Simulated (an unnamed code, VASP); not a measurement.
# SiW3 in VASP and in the unnamed code

```
Si W
1.0
    -2.57720    2.57720    2.69317
     2.57720   -2.57720    2.69317
     2.57720    2.57720   -2.69317
Si W
1 3
Cartesian
  0.0000 0.0000 0.0000
  0.0000 0.0000 2.6932
  0.0000 2.5772 0.0000
  2.5772 0.0000 0.0000
```

Change from the starting cell: strain +0.0450 x Voigt [0, 0, 1, 0, 0, 0], atoms carried along.

Alike in both runs: task single point; functional PBEsol; k mesh 14 × 14 × 14; occupations gaussian, width 0.15 eV; no spin polarisation.

|  | VASP | unnamed code |
| --- | --- | --- |
| version | VASP 6.6.1 | unnamed code |
| potentials or method | VASP PAW PBE potentials, release 64 (Si, W_sv) | scalar-relativistic, plane waves, PAW |
| plane-wave cutoff (eV) | 520 | 420 |
| valence electrons in the cell | 46 | 46 |

VASP gave:

| Quantity | Value |
| --- | --- |
| gap on the k mesh at the Fermi level (eV) | none |
| pressure (GPa) | -7.1 |
| traceless stress, the component that is largest in VASP (GPa) | -8.19 |

Question: What did the unnamed code give for the same quantities?

Answer: gap on the k mesh at the Fermi level (eV): none; pressure (GPa): -7.5; traceless stress, the component that is largest in VASP (GPa): -8.02.

VASP's potentials were made for PBE, not for PBEsol. A gap of «none» marks a metal or a gap that the smearing closes.

Neither program's run includes spin-orbit coupling.

Time and hardware:

|  | VASP | unnamed code |
| --- | --- | --- |
| wall time | not given | 36 s |
| run on | 1 core | 1 thread |
| processor | Intel Xeon 6975P-C (Granite Rapids) | Intel Xeon Platinum 8259CL (Skylake/Cascade Lake) |
| launch command | `mpirun -np 1 vasp_std > vasp.out` | `dft run input.yaml --threads 1 --pin off --max-ram 2560MiB --backend cpu --events-out ev --progress --plain --runs-dir out` |

Each run was timed once on a shared host, so it is rough. A time includes anything else that the run computed. The unnamed code was a development build. These times show the scale of the cost.
